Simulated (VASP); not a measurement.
# BN (P6_3/mmc) in VASP: single point with r2SCAN

Aim: the single point of BN with r2SCAN.

Program: VASP 6.6.1. These are calculated values, not measurements. Logs are shortened: lines on timing, memory, paths and dates and some standing lists are left out, and cuts for length are marked.

## 1. The cell of the first run

It takes space group P6_3/mmc (No. 194, hexagonal). Conventional cell: a = 2.540 Å, b = 2.540 Å, c = 6.598 Å, α = 90.00°, β = 90.00°, γ = 120.00°. Within 2.0 Å of B (site symmetry -6m2) lie 3 N at 1.47 Å. Within 2.0 Å of N (site symmetry -6m2) lie 3 B at 1.47 Å.

## 2. Single point, r2SCAN

Input file POSCAR:

```
BN
1.0
    2.5400000000      0.0000000000      0.0000000000
   -1.2700000000      2.1997045300      0.0000000000
    0.0000000000      0.0000000000      6.5980000000
B N
2 2
Direct
    0.3333333300      0.6666666700      0.2500000000
    0.6666666700      0.3333333300      0.7500000000
    0.3333333300      0.6666666700      0.7500000000
    0.6666666700      0.3333333300      0.2500000000
```

Input file INCAR.step1:

```
PREC = Accurate
ENCUT = 660
ISMEAR = 0
SIGMA = 0.1
LREAL = F
LASPH = T
NELM = 120
NBANDS = 16
GGA = PE
ALGO = Normal
EDIFF = 1E-5
LWAVE = T
LCHARG = F
GGA_COMPAT = F
```

Input file INCAR.step2:

```
PREC = Accurate
ENCUT = 660
EDIFF = 1E-6
ISMEAR = 0
SIGMA = 0.1
LREAL = F
LASPH = T
NELM = 120
ALGO = Normal
ISIF = 2
LWAVE = F
LCHARG = F
METAGGA = R2SCAN
LMIXTAU = T
NBANDS = 16
ISTART = 1
GGA_COMPAT = F
```

Input file KPOINTS:

```
regular mesh
0
Gamma
  9 9 4
```

Potentials or basis: VASP PAW PBE potentials, release 64 (B, N).

Launch:

```console
cat potpaw_PBE.64/B/POTCAR potpaw_PBE.64/N/POTCAR > POTCAR
cp INCAR.step1 INCAR
mpirun -np 1 vasp_std > vasp.out
cp INCAR.step2 INCAR
mpirun -np 1 vasp_std > vasp.out
```

OUTCAR:

```text
PREC = Accurate
   ENCUT = 660
   EDIFF = 1E-6
   ISMEAR = 0
   LREAL = F
   LASPH = T
   NELM = 120
   ISIF = 2
   METAGGA = R2SCAN
   ISTART = 1

 ion  position               nearest neighbor table
   1  0.333  0.667  0.250-   4 1.47   4 1.47   4 1.47
   2  0.667  0.333  0.750-   3 1.47   3 1.47   3 1.47
   3  0.333  0.667  0.750-   2 1.47   2 1.47   2 1.47
   4  0.667  0.333  0.250-   1 1.47   1 1.47   1 1.47

  LATTYP: Found a hexagonal cell.
 ALAT       =     2.5400000000
 C/A-ratio  =     2.5976377953

  Lattice vectors:

 A1 = (   2.5400000000,   0.0000000000,   0.0000000000)
 A2 = (  -1.2700000000,   2.1997045300,   0.0000000000)
 A3 = (   0.0000000000,   0.0000000000,   6.5980000000)

Analysis of symmetry for initial positions (statically):
=====================================================================
 Subroutine PRICEL returns:
 Original cell was already a primitive cell.

 Routine SETGRP: Setting up the symmetry group for a
 hexagonal supercell.

 Subroutine GETGRP returns: Found 24 space group operations
 (whereof 12 operations were pure point group operations)
 out of a pool of 24 trial point group operations.

The static configuration has the point symmetry D_3d.
 The point group associated with its full space group is D_6h.

Analysis of symmetry for dynamics (positions and initial velocities):
=====================================================================
 Subroutine PRICEL returns:
 Original cell was already a primitive cell.

 Routine SETGRP: Setting up the symmetry group for a
 hexagonal supercell.

 Subroutine GETGRP returns: Found 24 space group operations
 (whereof 12 operations were pure point group operations)
 out of a pool of 24 trial point group operations.

The dynamic configuration has the point symmetry D_3d.
 The point group associated with its full space group is D_6h.

 Subroutine INISYM returns: Found 24 space group operations
 (whereof 12 operations are pure point group operations),
 and found     1 'primitive' translations

----------------------------------------------------------------------------------------

                                     Primitive cell

  volume of cell :      36.8647

  direct lattice vectors                    reciprocal lattice vectors
     2.540000000  0.000000000  0.000000000     0.393700787  0.227303255  0.000000000
    -1.270000000  2.199704530  0.000000000     0.000000000  0.454606510  0.000000000
     0.000000000  0.000000000  6.598000000     0.000000000  0.000000000  0.151561079

  length of vectors
     2.540000000  2.540000004  6.598000000     0.454606511  0.454606510  0.151561079

  position of ions in fractional coordinates (direct lattice)
     0.333333330  0.666666670  0.250000000
     0.666666670  0.333333330  0.750000000
     0.333333330  0.666666670  0.750000000
     0.666666670  0.333333330  0.250000000

  ion indices of the primitive-cell ions
   primitive index   ion index
                 1           1
                 2           2
                 3           3
                 4           4

----------------------------------------------------------------------------------------

 KPOINTS: regular mesh

Automatic generation of k-mesh.
 Grid dimensions read from file:
 generate k-points for:    9    9    4

 Generating k-lattice:

  Cartesian coordinates                     Fractional coordinates (reciprocal lattice)
     0.043744532  0.025255917  0.000000000     0.111111111  0.000000000  0.000000000
     0.000000000  0.050511834  0.000000000     0.000000000  0.111111111  0.000000000
     0.000000000  0.000000000  0.037890270     0.000000000  0.000000000  0.250000000

  Length of vectors
     0.050511835  0.050511834  0.037890270

  Shift w.r.t. Gamma in fractional coordinates (k-lattice)
     0.000000000  0.000000000  0.000000000

 Subroutine IBZKPT returns following result:
 ===========================================

 Found     36 irreducible k-points:

 Following reciprocal coordinates:
            Coordinates               Weight
  0.000000  0.000000  0.000000      1.000000
  0.111111  0.000000  0.000000      6.000000
  0.222222 -0.000000  0.000000      6.000000
  0.333333  0.000000  0.000000      6.000000
  0.444444 -0.000000  0.000000      6.000000
  0.111111  0.111111  0.000000      6.000000
[... 16 lines left out ...]
  0.333333  0.222222  0.250000     24.000000
  0.333333  0.333333  0.250000      4.000000
 [... further k-points ...]
   k-points           NKPTS =     36   k-points in BZ     NKDIM =     36   number of bands    NBANDS=     16
   number of dos      NEDOS =    301   number of ions     NIONS =      4
   total plane-waves  NPLWV =  32256
   dimension x,y,z NGX =    24 NGY =   24 NGZ =   56
   dimension x,y,z NGXF=    48 NGYF=   48 NGZF=  112
   ions per type =               2   2
   NGX,Y,Z   is equivalent  to a cutoff of  15.71, 15.71, 14.11 a.u.
   NGXF,Y,Z  is equivalent  to a cutoff of  31.42, 31.42, 28.22 a.u.
 SYSTEM =  unknown system
   PREC   = accura    normal or accurate (medium, high low for compatibility)
   ISTART =      1    job   : 0-new  1-cont  2-samecut
   ICHARG =      0    charge: 1-file 2-atom 10-const
   ISPIN  =      1    spin polarized calculation?
   LNONCOLLINEAR =      F non collinear calculations
   LSORBIT =      F    spin-orbit coupling
   LASPH  =      T    aspherical Exc in radial PAW
   ENCUT  =  660.0 eV  48.51 Ry    6.96 a.u.   5.32  5.32 13.82*2*pi/ulx,y,z
   NELM   =    120;   NELMIN=  2; NELMDL=  0     # of ELM steps
   EDIFF  = 0.1E-05   stopping-criterion for ELM
   LREAL  =      F    real-space projection
   EDIFFG = 0.1E-04   stopping-criterion for IOM
   NSW    =      0    number of steps for IOM
   IBRION =     -1    ionic relax: 0-MD 1-quasi-New 2-CG
   NFREE  =      0    steps in history (QN), initial steepest desc. (CG)
   ISIF   =      2    stress and relaxation
   ISYM   =      2    0-nonsym 1-usesym 2-fastsym
   POTIM  = 0.5000    time-step for ionic-motion
   TEBEG  =    0.0;   TEEND  =   0.0 temperature during run
   PSTRESS=    0.0 pullay stress
   NELECT =      16.0000    total number of electrons
   NUPDOWN=      -1.0000    fix difference up-down
   EMIN   =  10.00;   EMAX   =-10.00  energy-range for DOS
   EFERMI =   0.00;   METHOD = LEGACY
   ISMEAR =     0;   SIGMA  =   0.10  broadening in eV -4-tet -1-fermi 0-gaus
   EFERMI_NEDOS =   21; number of points for ismear=-14 and -15
   IALGO  =     38    algorithm
   IMIX   =      4    mixing-type and parameters
     AMIX     =   0.40;   BMIX     =  1.00
     AMIX_MAG =   1.60;   BMIX_MAG =  1.00
  volume/ion in A,a.u.               =       9.22        62.19
  Fermi-wavevector in a.u.,A,eV,Ry     =   1.239495  2.342305 20.903274  1.536347
  Thomas-Fermi vector in A             =   2.373976
   LORBIT       =      0    0 simple, 1 ext, 2 COOP (PROOUT), +10 PAW based schemes
   METAGGA = R2SCAN    functional components
   LHFCALC =     F    Hartree Fock is set to
   AEXX    =    0.0000 exact exchange contribution
   IVDW    =     0    specifies the selected vdW correction
   LEPSILON=     F    determine dielectric tensor
   LRPA    =     F    only Hartree local field effects (RPA)
 non-spin polarized calculation
 Gauss-broadening in eV      SIGMA  =   0.10
  energy-cutoff  :      660.00
  volume of cell :       36.86
 maximum number of plane-waves:      1438
 NGX is ok and might be reduce to    24

 number of electron      16.0000000 magnetization

 Free energy of the ion-electron system (eV)
  ---------------------------------------------------
  ext. energy  EPLUGINS =         0.00000000
  ---------------------------------------------------
  free energy    TOTEN  =       -38.54374151 eV

  energy without entropy =      -38.54374151  energy(sigma->0) =      -38.54374151

 E-fermi :   2.2982     XC(G=0): -10.6855

 val. band max:        1.8826922565   @ k =   0.3333   0.3333   0.5000
 cond. band min:       6.8114793485   @ k =   0.4444   0.1111   0.0000
 fundamental gap:      4.9287870920
 Fermi energy:         2.2982382919

 k-point     1 :       0.0000    0.0000    0.0000
  band No.  band energies     occupation
      1     -16.6548      2.00000
      2     -16.3451      2.00000
      3      -4.3054      2.00000
      4      -2.0192      2.00000
      5       0.4863      2.00000
      6       0.4863      2.00000
[... 8 lines left out ...]
     15      14.2369      0.00000
     16      15.6705      0.00000

 k-point     2 :       0.1111    0.0000    0.0000
  band No.  band energies     occupation
      1     -16.4117      2.00000
      2     -16.1103      2.00000
      3      -3.9725      2.00000
      4      -1.7230      2.00000
      5      -0.5056      2.00000
      6      -0.4642      2.00000
[... 8 lines left out ...]
     15      15.0009      0.00000
     16      15.1626      0.00000

 k-point     3 :       0.2222   -0.0000    0.0000
  band No.  band energies     occupation
      1     -15.7099      2.00000
      2     -15.4349      2.00000
      3      -2.9987      2.00000
      4      -2.7633      2.00000
      5      -2.6990      2.00000
      6      -0.9015      2.00000
[... 8 lines left out ...]
     15      17.5357      0.00000
     16      17.6680      0.00000

 k-point     4 :       0.3333    0.0000    0.0000
  band No.  band energies     occupation
      1     -14.6679      2.00000
      2     -14.4452      2.00000
      3      -5.2068      2.00000
      4      -5.1135      2.00000
      5      -1.7762      2.00000
      6      -1.7027      2.00000
[... 8 lines left out ...]
     15      18.1229      0.00000
     16      20.9338      0.00000

 k-point     5 :       0.4444   -0.0000    0.0000
  band No.  band energies     occupation
      1     -13.6766      2.00000
      2     -13.5542      2.00000
      3      -6.9399      2.00000
      4      -6.8510      2.00000
      5      -2.2713      2.00000
      6      -2.1940      2.00000
[... 8 lines left out ...]
     15      17.7559      0.00000
     16      21.7976      0.00000

 k-point     6 :       0.1111    0.1111    0.0000
  band No.  band energies     occupation
      1     -15.9384      2.00000
      2     -15.6543      2.00000
      3      -3.3183      2.00000
      4      -1.9419      2.00000
      5      -1.9163      2.00000
      6      -1.1487      2.00000
[... 8 lines left out ...]
     15      16.1168      0.00000
     16      17.5465      0.00000
[... 267 lines left out ...]
 k-point    21 :       0.4444    0.1111    0.2500
  band No.  band energies     occupation
      1     -13.3686      2.00000
      2     -13.3140      2.00000
      3      -7.0413      2.00000
      4      -6.9818      2.00000
      5      -3.0168      2.00000
      6      -2.9555      2.00000
[... 8 lines left out ...]
     15      17.5228      0.00000
     16      21.0910      0.00000

 k-point    22 :       0.2222    0.2222    0.2500
  band No.  band energies     occupation
      1     -14.0841      2.00000
      2     -13.9498      2.00000
      3      -5.3387      2.00000
      4      -5.3352      2.00000
      5      -3.4737      2.00000
      6      -3.4248      2.00000
[... 8 lines left out ...]
     15      16.7864      0.00000
     16      18.0932      0.00000

 k-point    23 :       0.3333    0.2222    0.2500
  band No.  band energies     occupation
      1     -13.2422      2.00000
      2     -13.1764      2.00000
      3      -6.4163      2.00000
      4      -6.3544      2.00000
      5      -4.3736      2.00000
      6      -4.3130      2.00000
[... 8 lines left out ...]
     15      17.9981      0.00000
     16      19.4344      0.00000

 k-point    24 :       0.3333    0.3333    0.2500
  band No.  band energies     occupation
      1     -12.8976      2.00000
      2     -12.8976      2.00000
      3      -6.0764      2.00000
      4      -5.9479      2.00000
      5      -5.5226      2.00000
      6      -5.5226      2.00000
[... 8 lines left out ...]
     15      19.8346      0.00000
     16      20.3752      0.00000

 [... further k-points ...]

------------------------ aborting loop because EDIFF is reached ----------------------------------------

  FORCE on cell =-STRESS in cart. coord.  units (eV):
  Direction    XX          YY          ZZ          XY          YZ          ZX
  --------------------------------------------------------------------------------------
  -------------------------------------------------------------------------------------
  Total       -3.5641462     -3.5641462      0.2114309      0.0000000      0.0000000      0.0000000
  in kB     -154.9015340   -154.9015346      9.1890098      0.0000000      0.0000000      0.0000000
  external PRESSURE =    -100.2046862 kB  Pullay stress =       0.0000000 kB

 VOLUME and BASIS-vectors are now :
 -----------------------------------------------------------------------------
  energy-cutoff  :      660.00
  volume of cell :       36.86
      direct lattice vectors                 reciprocal lattice vectors
     2.540000000  0.000000000  0.000000000     0.393700787  0.227303255  0.000000000
    -1.270000000  2.199704530  0.000000000     0.000000000  0.454606510  0.000000000
     0.000000000  0.000000000  6.598000000     0.000000000  0.000000000  0.151561079

 POSITION                                       TOTAL-FORCE (eV/Angst)
 -----------------------------------------------------------------------------------
     -0.00000      1.46647      1.64950        -0.000000      0.000000      0.000000
      1.27000      0.73323      4.94850         0.000000     -0.000000      0.000000
     -0.00000      1.46647      4.94850        -0.000000      0.000000      0.000000
      1.27000      0.73323      1.64950         0.000000     -0.000000      0.000000
 -----------------------------------------------------------------------------------
    total drift:                               -0.000002      0.000001      0.000000

  FREE ENERGIE OF THE ION-ELECTRON SYSTEM (eV)
  ---------------------------------------------------
  free  energy   TOTEN  =       -38.5437415063 eV

  energy  without entropy=      -38.5437415062  energy(sigma->0) =      -38.54374151
```

Wall time 1.8 min (1 thread of Intel Xeon 8481C, shared host); peak memory 0.19 GiB.

What came out:

| Item | Value |
| --- | --- |
| Free energy | -38.5437 eV |
| Pressure | -10.0 GPa |
| Band gap on the k mesh | 4.93 eV (least direct gap 5.18 eV) |

Stress tensor (GPa, compression positive):
```
-15.49   0.00   0.00
  0.00 -15.49   0.00
  0.00   0.00   0.92
```

Caveat: the stress differs along the axes, from -15 to 1 GPa; the PAW data sets were made with another functional, which shifts forces and pressure a little. A k mesh can miss the band edges.
